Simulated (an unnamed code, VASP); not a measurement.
## C: VASP beside the unnamed code

Contents of INCAR:

```
SYSTEM = C
  PREC = Accurate
  ENCUT = 520
  EDIFF = 1E-6
  ISMEAR = 0
  SIGMA = 0.03
  LREAL = .False.
  LASPH = .True.
  NELM = 100
  ALGO = Normal
  ISIF = 2
  LWAVE = .False.
  LCHARG = .False.
  GGA = PE
  IVDW = 12
  NBANDS = 11
```

Contents of KPOINTS:

```
Automatic mesh
0
Gamma
  16 16 16
  0 0 0
```

The input POSCAR:

```
C
1.0
    0.0000000000      2.1621849493      3.4425960629
    1.2490042705      0.0000000000      3.4425960629
    1.2490042705      2.1621849493      0.0000000000
C
2
Direct
    0.1842684003      0.8157315997      0.1842684003
    0.8157315997      0.1842684003      0.8157315997
```

Input for the unnamed code:

```yaml
crystal:
  lattice:
    - [0.0, 2.1621849493, 3.4425960629]
    - [1.2490042705, 0.0, 3.4425960629]
    - [1.2490042705, 2.1621849493, 0.0]
  atoms:
    - { symbol: C, position: [0.1842684003, 0.8157315997, 0.1842684003] }
    - { symbol: C, position: [0.8157315997, 0.1842684003, 0.8157315997] }
basis:
  ecutwfc: 520.0
kpoints:
  mp_grid: { grid: [16, 16, 16] }
hamiltonian:
  xc: pbe
  pseudopotentials: { kind: paw, paw: { folder: soft_1 } }
  dispersion: d3bj
scf:
  occupations: { method: gaussian, width: 0.03 }
output:
  forces: true
  stress: true
  eigenvalues: true
```

Alike in both runs: task single point; functional PBE; dispersion D3(BJ); k mesh 16 × 16 × 16; occupations gaussian, width 0.03 eV; no spin polarisation.

|  | VASP | unnamed code |
| --- | --- | --- |
| version | VASP 6.6.1 | unnamed code |
| potentials or method | VASP PAW PBE potentials, release 64 (C) | scalar-relativistic, plane waves, PAW |
| plane-wave cutoff (eV) | 520 | 520 |
| valence electrons in the cell | 8 | 8 |

The unnamed code gave:

| Item | Value |
| --- | --- |
| gap on the k mesh at the Fermi level (eV) | 0.01 |
| least direct gap on the mesh (eV) | 0.01 |
| pressure (GPa) | -2.8 |
| traceless stress, the component that is largest in VASP (GPa) | -10.65 |
| rms of the force components (eV/Å) | 3.484 |

Question: What did VASP give for the same quantities?

Answer: gap on the k mesh at the Fermi level (eV): 0.01; least direct gap on the mesh (eV): 0.01; pressure (GPa): -2.5; traceless stress, the component that is largest in VASP (GPa): -10.74; rms of the force components (eV/Å): 3.492.

Atom by atom the forces differ by 0.008 eV/Å (rms over components).

Run times:

- unnamed code: 3.4 s of wall time on 1 thread of an AMD EPYC 9R45 (Zen 5), started by `dft run input.yaml --threads 1 --pin off --max-ram 2048MiB --backend cpu --events-out ev --progress --plain --runs-dir out`.

Each time is that of a single run on a shared host, so it is rough. A time includes anything else that the run computed. The unnamed code was a development build.
